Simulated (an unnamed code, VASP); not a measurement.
Two plane-wave programs on WSe2

File INCAR:

```
SYSTEM = WSe2
PREC     = Accurate       ! precision mode
ENCUT    = 520            ! plane-wave cutoff, eV
EDIFF    = 1E-6           ! SCF threshold, eV
ISMEAR   = 0              ! smearing method
SIGMA    = 0.05           ! smearing width, eV
LREAL    = .False.        ! projectors in reciprocal space
LASPH    = .True.         ! aspherical terms in the spheres
NELM     = 60             ! most SCF steps
ALGO     = Normal         ! electronic algorithm
ISIF     = 2              ! what is computed and relaxed
LWAVE    = .False.        ! write WAVECAR
LCHARG   = .False.        ! write CHGCAR
LDIPOL   = .True.       
IDIPOL   = 3            
DIPOL    = 0.5 0.5 0.388
GGA      = PE             ! functional
IVDW     = 12             ! dispersion correction
NBANDS   = 35             ! bands
```

The input KPOINTS:

```
regular mesh
0
Gamma
  9 9 1
  0 0 0
```

The input POSCAR:

```
WSe2
1.0
    3.2854929709      0.0000000000      0.0000000000
   -1.6427464855      2.8453203767      0.0000000000
    0.0000000000      0.0000000000     24.2386466774
Se W
4 2
Direct
    0.3333333333      0.6666666667      0.1856539294
    0.3333333333      0.6666666667      0.3246601777
    0.7777777778      0.2222222222      0.4517299783
    0.7777777778      0.2222222222      0.5907362267
    0.6666666667      0.3333333333      0.2551570536
    0.4444444444      0.5555555556      0.5212331025
```

Input for the unnamed code:

```yaml
crystal:
  lattice:
    - [3.2854929709, 0.0, 0.0]
    - [-1.6427464855, 2.8453203767, 0.0]
    - [0.0, 0.0, 24.2386466774]
  atoms:
    - { symbol: Se, position: [0.3333333333, 0.6666666667, 0.1856539294] }
    - { symbol: W, position: [0.6666666667, 0.3333333333, 0.2551570536] }
    - { symbol: Se, position: [0.3333333333, 0.6666666667, 0.3246601777] }
    - { symbol: Se, position: [0.7777777778, 0.2222222222, 0.4517299783] }
    - { symbol: W, position: [0.4444444444, 0.5555555556, 0.5212331025] }
    - { symbol: Se, position: [0.7777777778, 0.2222222222, 0.5907362267] }
basis:
  ecutwfc: 420
kpoints:
  mp_grid: { grid: [9, 9, 1] }
hamiltonian:
  xc: pbe
  pseudopotentials: { kind: paw, paw: { folder: soft_1 } }
  dispersion: d3bj
scf:
  occupations: { method: gaussian, width: 0.05 }
output:
  forces: true
  eigenvalues: true
efield:
  axis: 3
  dipole_correction: true
  ramp_width: 0.04
```

Alike in both runs: task single point; functional PBE; dispersion D3(BJ); k mesh 9 × 9 × 1; occupations gaussian, width 0.05 eV; no spin polarisation.

```csv
,VASP,unnamed code
version,VASP 6.6.1,unnamed code
potentials or method,"VASP PAW PBE potentials, release 64 (Se, W_sv)","scalar-relativistic, plane waves, PAW"
plane-wave cutoff (eV),520,420
valence electrons in the cell,52,92
```

VASP gave:

| Property | Result |
| --- | --- |
| gap on the k mesh at the Fermi level (eV) | 1.36 |
| least direct gap on the mesh (eV) | 1.62 |
| rms of the force components (eV/Å) | 0.020 |

Q: Which values does the unnamed code return?

A: gap on the k mesh at the Fermi level (eV): 1.37; least direct gap on the mesh (eV): 1.62; rms of the force components (eV/Å): 0.025.

VASP's potentials hold 52 valence electrons a cell and the unnamed code's 92, so a difference there can come from the potentials and not from the codes.

Neither program's run includes spin-orbit coupling.

How long it took:

- unnamed code: 38 s of wall time on 2 threads of an Arm Neoverse N1, started by `dft run input.yaml --threads 2 --pin off --max-ram 6144MiB --backend cpu --events-out ev --progress --plain --runs-dir out`.

Each run was timed once on a shared host, so it is rough. A run may also have computed things that aren't shown. The unnamed code was a development build.
